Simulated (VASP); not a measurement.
# ZrTe3Pd (R-3) in VASP: single point with PBE

Aim: the single point of ZrTe3Pd with PBE.

All numbers are computed with VASP 6.6.1; they aren't measurements. Logs are shortened: lines on timing, memory, paths and dates and some standing lists are left out, and cuts for length are marked.

## 1. The cell of the first run

It takes space group R-3 (No. 148, trigonal). The conventional cell has a = 7.114 Å, b = 7.114 Å, c = 18.850 Å, α = 90.00°, β = 90.00°, γ = 120.00°. Within 3.8 Å of Zr (site symmetry 3) lie 6 Te at 2.87 to 2.91 Å and 1 Pd at 3.17 Å. Within 4.2 Å of Te (site symmetry 1) lie 2 Pd at 2.78 to 2.81 Å and 2 Zr at 2.87 to 2.91 Å and 12 Te at 3.79 to 4.18 Å. Pd (site symmetry 3) has 6 Te at 2.78 to 2.81 Å and 1 Zr at 3.17 Å within 3.7 Å.

## 2. Single point, PBE, collinear spin

Contents of INCAR:

```
PREC     = Accurate       # precision mode
ENCUT    = 500            # plane-wave cutoff, eV
EDIFF    = 1E-6           # SCF threshold, eV
ISMEAR   = 0              # smearing method
SIGMA    = 0.1            # smearing width, eV
LREAL    = False          # projectors in reciprocal space
LASPH    = True           # aspherical terms in the spheres
NELM     = 200            # most SCF steps
ALGO     = Normal         # electronic algorithm
ISIF     = 2              # what is computed and relaxed
LWAVE    = False          # write WAVECAR
LCHARG   = True           # write CHGCAR
ISPIN    = 2              # spin polarisation
MAGMOM   = 1 1 0 0 0 0 0 0 1 1 # initial moments
LORBIT   = 11             # projections on sites
LMAXMIX  = 4              # l up to which the mixer works
GGA      = PE             # functional
LELF     = True           # ELF
LVHAR    = True         
NBANDS   = 55             # bands
GGA_COMPAT= False
```

Contents of KPOINTS:

```
regular mesh
0
Gamma
  3 3 3
```

Contents of POSCAR:

```
ZrTe3Pd
1.0
    3.5568060159      2.0535229108      6.2833209993
   -3.5568060159      2.0535229108      6.2833209993
    0.0000000000     -4.1070458215      6.2833209993
Zr Te Pd
2 6 2
Direct
    0.3336524830      0.3336524830      0.3336524830
    0.6663475170      0.6663475170      0.6663475170
    0.7595227628      0.4188527612      0.0816400175
    0.4188527612      0.0816400175      0.7595227628
    0.0816400175      0.7595227628      0.4188527612
    0.2404772372      0.5811472388      0.9183599825
    0.5811472388      0.9183599825      0.2404772372
    0.9183599825      0.2404772372      0.5811472388
    0.1654995223      0.1654995223      0.1654995223
    0.8345004777      0.8345004777      0.8345004777
```

Potentials or basis: VASP PAW PBE potentials, release 64 (Zr_sv, Te, Pd).

Started as:

```console
> cat potpaw_PBE.64/Zr_sv/POTCAR potpaw_PBE.64/Te/POTCAR potpaw_PBE.64/Pd/POTCAR > POTCAR
> mpirun -np 1 vasp_std > vasp.out
```

OUTCAR:

```text
PREC = Accurate
   ENCUT = 500
   EDIFF = 1E-6
   ISMEAR = 0
   LREAL = False
   LASPH = True
   NELM = 200
   ISIF = 2
   ISPIN = 2
   LORBIT = 11
   GGA = PE

 ion  position               nearest neighbor table
   1  0.334  0.334  0.334-   7 2.87   6 2.87   8 2.87   5 2.91   4 2.91   3 2.91   9 3.17
   2  0.666  0.666  0.666-   4 2.87   3 2.87   5 2.87   8 2.91   7 2.91   6 2.91  10 3.17
   3  0.760  0.419  0.082-   9 2.78  10 2.81   2 2.87   1 2.91
   4  0.419  0.082  0.760-   9 2.78  10 2.81   2 2.87   1 2.91
   5  0.082  0.760  0.419-   9 2.78  10 2.81   2 2.87   1 2.91
   6  0.240  0.581  0.918-  10 2.78   9 2.81   1 2.87   2 2.91
   7  0.581  0.918  0.240-  10 2.78   9 2.81   1 2.87   2 2.91
   8  0.918  0.240  0.581-  10 2.78   9 2.81   1 2.87   2 2.91
   9  0.165  0.165  0.165-   3 2.78   4 2.78   5 2.78   7 2.81   8 2.81   6 2.81   1 3.17
  10  0.835  0.835  0.835-   6 2.78   7 2.78   8 2.78   4 2.81   5 2.81   3 2.81   2 3.17

  LATTYP: Found a trigonal (rhomboedric) cell.
 ALAT       =     7.5065270372
 COS(alpha) =     0.5509732138

  Lattice vectors:

 A1 = (   3.5568060159,   2.0535229108,   6.2833209993)
 A2 = (  -3.5568060159,   2.0535229108,   6.2833209993)
 A3 = (   0.0000000000,  -4.1070458215,   6.2833209993)

Analysis of symmetry for initial positions (statically):
=====================================================================
 Subroutine PRICEL returns:
 Original cell was already a primitive cell.

 Routine SETGRP: Setting up the symmetry group for a
 trigonal (rhombohedral) supercell.

 Subroutine GETGRP returns: Found  6 space group operations
 (whereof  6 operations were pure point group operations)
 out of a pool of 12 trial point group operations.

The static configuration has the point symmetry S_6 .

Analysis of symmetry for dynamics (positions and initial velocities):
=====================================================================
 Subroutine PRICEL returns:
 Original cell was already a primitive cell.

 Routine SETGRP: Setting up the symmetry group for a
 trigonal (rhombohedral) supercell.

 Subroutine GETGRP returns: Found  6 space group operations
 (whereof  6 operations were pure point group operations)
 out of a pool of 12 trial point group operations.

The dynamic configuration has the point symmetry S_6 .

Analysis of structural, dynamic, and magnetic symmetry:
=====================================================================
 Subroutine PRICEL returns:
 Original cell was already a primitive cell.

 Routine SETGRP: Setting up the symmetry group for a
 trigonal (rhombohedral) supercell.

 Subroutine GETGRP returns: Found  6 space group operations
 (whereof  6 operations were pure point group operations)
 out of a pool of 12 trial point group operations.

The overall configuration has the point symmetry S_6 .

 Subroutine INISYM returns: Found  6 space group operations
 (whereof  6 operations are pure point group operations),
 and found     1 'primitive' translations

----------------------------------------------------------------------------------------

                                     Primitive cell

  volume of cell :     275.3596

  direct lattice vectors                    reciprocal lattice vectors
     3.556806016  2.053522911  6.283320999     0.140575561  0.081161338  0.053050502
    -3.556806016  2.053522911  6.283320999    -0.140575561  0.081161338  0.053050502
     0.000000000 -4.107045821  6.283320999     0.000000000 -0.162322676  0.053050502

  length of vectors
     7.506527037  7.506527037  7.506527037     0.170771797  0.170771797  0.170771797

[... 60 lines left out ...]
   number of dos      NEDOS =    301   number of ions     NIONS =     10
   total plane-waves  NPLWV = 175616
   dimension x,y,z NGX =    56 NGY =   56 NGZ =   56
   dimension x,y,z NGXF=   112 NGYF=  112 NGZF=  112
   ions per type =               2   6   2
   NGX,Y,Z   is equivalent  to a cutoff of  12.40, 12.40, 12.40 a.u.
   NGXF,Y,Z  is equivalent  to a cutoff of  24.80, 24.80, 24.80 a.u.
 SYSTEM =  unknown system
   PREC   = accura    normal or accurate (medium, high low for compatibility)
   ISTART =      0    job   : 0-new  1-cont  2-samecut
   ICHARG =      2    charge: 1-file 2-atom 10-const
   ISPIN  =      2    spin polarized calculation?
   LNONCOLLINEAR =      F non collinear calculations
   LSORBIT =      F    spin-orbit coupling
   LASPH  =      T    aspherical Exc in radial PAW
   ENCUT  =  500.0 eV  36.75 Ry    6.06 a.u.  13.69 13.69 13.69*2*pi/ulx,y,z
   NELM   =    200;   NELMIN=  2; NELMDL= -5     # of ELM steps
   EDIFF  = 0.1E-05   stopping-criterion for ELM
   LREAL  =      F    real-space projection
   EDIFFG = 0.1E-04   stopping-criterion for IOM
   NSW    =      0    number of steps for IOM
   IBRION =     -1    ionic relax: 0-MD 1-quasi-New 2-CG
   NFREE  =      0    steps in history (QN), initial steepest desc. (CG)
   ISIF   =      2    stress and relaxation
   ISYM   =      2    0-nonsym 1-usesym 2-fastsym
   POTIM  = 0.5000    time-step for ionic-motion
   TEBEG  =    0.0;   TEEND  =   0.0 temperature during run
   PSTRESS=    0.0 pullay stress
   NELECT =      80.0000    total number of electrons
   NUPDOWN=      -1.0000    fix difference up-down
   EMIN   =  10.00;   EMAX   =-10.00  energy-range for DOS
   EFERMI =   0.00;   METHOD = LEGACY
   ISMEAR =     0;   SIGMA  =   0.10  broadening in eV -4-tet -1-fermi 0-gaus
   EFERMI_NEDOS =   21; number of points for ismear=-14 and -15
   IALGO  =     38    algorithm
   IMIX   =      4    mixing-type and parameters
     AMIX     =   0.40;   BMIX     =  1.00
     AMIX_MAG =   1.60;   BMIX_MAG =  1.00
  volume/ion in A,a.u.               =      27.54       185.82
  Fermi-wavevector in a.u.,A,eV,Ry     =   1.084272  2.048976 15.995620  1.175645
  Thomas-Fermi vector in A             =   2.220358
   LORBIT       =     11    0 simple, 1 ext, 2 COOP (PROOUT), +10 PAW based schemes
   GGA     = PE    functional components
   LHFCALC =     F    Hartree Fock is set to
   AEXX    =    0.0000 exact exchange contribution
   IVDW    =     0    specifies the selected vdW correction
   LEPSILON=     F    determine dielectric tensor
   LRPA    =     F    only Hartree local field effects (RPA)
 spin polarized calculation
 Gauss-broadening in eV      SIGMA  =   0.10
  energy-cutoff  :      500.00
  volume of cell :      275.36
 maximum number of plane-waves:      6998
   NGX = 27   NGY = 27   NGZ = 27

 number of electron      80.0000002 magnetization      -0.0000441

 number of electron      80.0000002 magnetization       0.0001313

 Free energy of the ion-electron system (eV)
  ---------------------------------------------------
  ext. energy  EPLUGINS =         0.00000000
  ---------------------------------------------------
  free energy    TOTEN  =       -52.10133765 eV

  energy without entropy =      -52.06365550  energy(sigma->0) =      -52.08249657

 E-fermi :   6.8531     XC(G=0):  -9.8923

 val. band max:        6.8157887121   @ k =  -0.3333   0.3333   0.3333
 cond. band min:       6.8895300529   @ k =   0.3333  -0.0000  -0.0000
 fundamental gap:      0.0737413407
 Fermi energy:         6.8530771913

 spin component 1

 k-point     1 :       0.0000    0.0000    0.0000
  band No.  band energies     occupation
      1     -42.5268      1.00000
      2     -42.5236      1.00000
      3     -20.5942      1.00000
      4     -20.5942      1.00000
      5     -20.5895      1.00000
      6     -20.5741      1.00000
[... 319 lines left out ...]
     51      10.3135      0.00000
     52      10.5091      0.00000
 Fermi energy:         6.8530771913

 spin component 2

 k-point     1 :       0.0000    0.0000    0.0000
  band No.  band energies     occupation
      1     -42.5268      1.00000
      2     -42.5235      1.00000
      3     -20.5942      1.00000
      4     -20.5942      1.00000
      5     -20.5894      1.00000
      6     -20.5740      1.00000
[... 319 lines left out ...]
     51      10.3135      0.00000
     52      10.5091      0.00000
 [bands above 52 left out]

------------------------ aborting loop because EDIFF is reached ----------------------------------------

  FORCE on cell =-STRESS in cart. coord.  units (eV):
  Direction    XX          YY          ZZ          XY          YZ          ZX
  --------------------------------------------------------------------------------------
  -------------------------------------------------------------------------------------
  Total        0.0104499      0.0104499     -0.3641150      0.0000002     -0.0000000      0.0000000
  in kB        0.0608024      0.0608024     -2.1185998      0.0000010     -0.0000000      0.0000000
  external PRESSURE =      -0.6656650 kB  Pullay stress =       0.0000000 kB

 VOLUME and BASIS-vectors are now :
 -----------------------------------------------------------------------------
  energy-cutoff  :      500.00
  volume of cell :      275.36
      direct lattice vectors                 reciprocal lattice vectors
     3.556806016  2.053522911  6.283320999     0.140575561  0.081161338  0.053050502
    -3.556806016  2.053522911  6.283320999    -0.140575561  0.081161338  0.053050502
     0.000000000 -4.107045821  6.283320999     0.000000000 -0.162322676  0.053050502

 POSITION                                       TOTAL-FORCE (eV/Angst)
 -----------------------------------------------------------------------------------
      0.00000      0.00000      6.28934        -0.000000      0.000000      0.021567
      0.00000      0.00000     12.56063        -0.000000     -0.000000     -0.021567
      1.21170      2.08452      7.91708         0.007378      0.003196      0.004136
      1.19940     -2.09162      7.91708        -0.000921     -0.007987      0.004136
     -2.41110      0.00710      7.91708        -0.006457      0.004792      0.004136
     -1.21170     -2.08452     10.93288        -0.007378     -0.003196     -0.004136
     -1.19940      2.09162     10.93288         0.000921      0.007987     -0.004136
      2.41110     -0.00710     10.93288         0.006457     -0.004792     -0.004136
      0.00000      0.00000      3.11966        -0.000000      0.000000      0.033095
      0.00000      0.00000     15.73030        -0.000000     -0.000000     -0.033095
 -----------------------------------------------------------------------------------
    total drift:                               -0.000000     -0.000000      0.000000

  FREE ENERGIE OF THE ION-ELECTRON SYSTEM (eV)
  ---------------------------------------------------
  free  energy   TOTEN  =       -52.1013376490 eV

  energy  without entropy=      -52.0636554982  energy(sigma->0) =      -52.08249657

 total charge

# of ion       s       p       d       tot
------------------------------------------
    1        2.160   5.976   1.593   9.729
    2        2.160   5.976   1.593   9.729
    3        1.370   1.968   0.046   3.384
    4        1.370   1.968   0.046   3.384
    5        1.370   1.968   0.046   3.384
    6        1.370   1.968   0.046   3.384
    7        1.370   1.968   0.046   3.384
    8        1.370   1.968   0.046   3.384
    9        0.406   0.436   8.552   9.393
   10        0.406   0.436   8.552   9.393
--------------------------------------------------
tot         13.352  24.632  20.566  58.549

 magnetization (x)

# of ion       s       p       d       tot
------------------------------------------
    1       -0.000  -0.000  -0.000  -0.000
    2       -0.000  -0.000  -0.000  -0.000
    3        0.000   0.000  -0.000   0.000
    4        0.000   0.000  -0.000   0.000
    5        0.000   0.000  -0.000   0.000
    6        0.000   0.000  -0.000   0.000
    7        0.000   0.000  -0.000   0.000
    8        0.000   0.000  -0.000   0.000
    9        0.000   0.000   0.000   0.000
   10        0.000   0.000   0.000   0.000
--------------------------------------------------
tot          0.000   0.000   0.000   0.000
```

It took 5.7 min on 1 thread of Oxide Virtual Turin-like, shared host; peak memory 0.57 GiB.

Results:

```yaml
Free_energy: -52.1013 eV
Pressure: -0.1 GPa
Largest_force: 0.033 eV/Å
Band_gap_on_the_k_mesh: zero (filled and empty bands overlap)
Net_moment: 0.00 μB per cell
Valence_electrons_inside_the_program's_atomic_spheres: Zr 9.73; Te 3.38; Pd 9.39
```

Forces in eV/Å, atoms in the order of the input:
```
Zr   0.000  0.000  0.022
Zr   0.000  0.000 -0.022
Te   0.007  0.003  0.004
Te  -0.001 -0.008  0.004
Te  -0.006  0.005  0.004
Te  -0.007 -0.003 -0.004
Te   0.001  0.008 -0.004
Te   0.006 -0.005 -0.004
Pd   0.000  0.000  0.033
Pd   0.000  0.000 -0.033
```

Stress tensor (GPa, compression positive):
```
 0.01  0.00  0.00
 0.00  0.01  0.00
 0.00  0.00 -0.21
```

Levels at points of the mesh, in eV from the Fermi level:
Spin up:
| k point | band 37 | band 38 | band 39 | band 40 | band 41 | band 42 | band 43 | band 44 |
| --- | --- | --- | --- | --- | --- | --- | --- | --- |
| (0.00, 0.00, 0.00) | -0.56 | -0.23 | -0.23 | -0.09 | -0.09 | 0.41 | 1.24 | 1.63 |
Spin down:
| k point | band 38 | band 39 | band 40 | band 41 | band 42 | band 43 |
| --- | --- | --- | --- | --- | --- | --- |
| (0.00, 0.00, 0.00) | -0.23 | -0.23 | -0.09 | -0.09 | 0.41 | 1.24 |

Caveat: spin-orbit coupling is left out, which moves the levels of the heavy elements.

The gap in the log of VASP goes by the Fermi energy; the results here count the filled bands.